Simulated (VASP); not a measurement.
Wanted: the native input for a VASP 6.6.1 run.

* Task: single point
* Functional: PBEsol
* Potentials or basis: VASP PAW PBE potentials, release 64 (Te)
* Cutoff: 500 eV
* k mesh: 11 × 11 × 8
* Occupations: fermi-dirac, width 0.02 eV
* Spin: no spin polarisation
* Dipole correction: no
* Further INCAR settings: ALGO = Normal; EDIFF = 1e-06; NBANDS = 16

The structure of Te lies in POSCAR:

```
Te
1.0
    4.4981018781      0.0000000000      0.0000000000
   -2.2490509390      3.8954704953      0.0000000000
    0.0000000000      0.0000000000      5.9826572801
Te
3
Direct
    0.7310000000      0.7310000000      0.0000000000
    0.0000000000      0.2690000000      0.6666666667
    0.2690000000      0.0000000000      0.3333333333
```

These files were run (other wordings do the same):

INCAR

```
SYSTEM = Te
PREC = Accurate
ENCUT = 500
EDIFF = 1E-6
ISMEAR = -1
SIGMA = 0.02
LREAL = .False.
LASPH = .True.
NELM = 120
ALGO = Normal
ISIF = 2
LWAVE = .False.
LCHARG = .False.
GGA = PS
NBANDS = 16
GGA_COMPAT = .False.
```

KPOINTS

```
Automatic mesh
0
Gamma
  11 11 8
  0 0 0
```

Potentials or basis: VASP PAW PBE potentials, release 64 (Te).

The run is started by

```console
$ cat potpaw_PBE.64/Te/POTCAR > POTCAR
$ mpirun -np 1 vasp_std > vasp.out
```

Results of the run:

```yaml
Pressure: -2.2 GPa
Largest_force: 0.023 eV/Å
Band_gap_on_the_k_mesh: 0.41 eV
```

Caveat: the PAW data sets were made with another functional, which shifts forces and pressure a little; spin-orbit coupling is left out, which moves the levels of the heavy elements.

Run time: 2.4 min on 1 thread of Intel Xeon 8481C, with other jobs on the host, peak memory 0.31 GiB.
